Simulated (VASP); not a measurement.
Write the native input for VASP 6.6.1 that does the following.

| Quantity | Value |
| --- | --- |
| Task | relaxation of the atoms |
| Functional | PBE |
| Potentials or basis | VASP PAW PBE potentials, release 64 (Ca_sv, B) |
| Cutoff | 520 eV |
| k mesh | 8 × 8 × 8 |
| Occupations | gaussian, width 0.01 eV |
| Spin | no spin polarisation |
| Dipole correction | no |
| Further INCAR settings | ALGO = Normal; EDIFF = 1e-07; IBRION = 2; EDIFFG = -0.01; NSW = 50 |

The structure of CaB6 lies in POSCAR:

```
CaB6
1.0
    4.0195484151      0.0000000000      0.0000000000
    0.0000000000      4.0195484151      0.0000000000
    0.0000000000      0.0000000000      4.0195484151
Ca B
1 6
Direct
    0.0000000000      0.0000000000      0.0000000000
    0.2007550526      0.5000000000      0.5000000000
    0.5000000000      0.2007550526      0.5000000000
    0.7992449474      0.5000000000      0.5000000000
    0.5000000000      0.7992449474      0.5000000000
    0.5000000000      0.5000000000      0.2007550526
    0.5000000000      0.5000000000      0.7992449474
```

One way to write it, as run:

INCAR

```
PREC = Accurate
ENCUT = 520
EDIFF = 1E-7
ISMEAR = 0
SIGMA = 0.01
LREAL = F
LASPH = T
NELM = 80
ALGO = Normal
ISIF = 2
LWAVE = F
LCHARG = F
GGA = PE
IBRION = 2
NSW = 50
EDIFFG = -0.01
```

KPOINTS

```
Automatic mesh
0
Gamma
  8 8 8
```

Potentials or basis: VASP PAW PBE potentials, release 64 (Ca_sv, B).

The run is started by

```sh
$ cat potpaw_PBE.64/Ca_sv/POTCAR potpaw_PBE.64/B/POTCAR > POTCAR
$ mpirun -np 1 vasp_std > vasp.out
```

Results of the run:

| Item | Value |
| --- | --- |
| Energy gained by relaxing | 0.3 meV/atom |
| Ionic steps | 3 |
| Pressure after relaxing | 16.7 GPa |
| Largest force after relaxing | 0.003 eV/Å |
| Band gap on the k mesh | 0.06 eV |

Run time: 42 s on 1 thread of AMD EPYC 9R45 96-Core Processor (Zen 5), with other jobs on the host, peak memory 0.16 GiB.
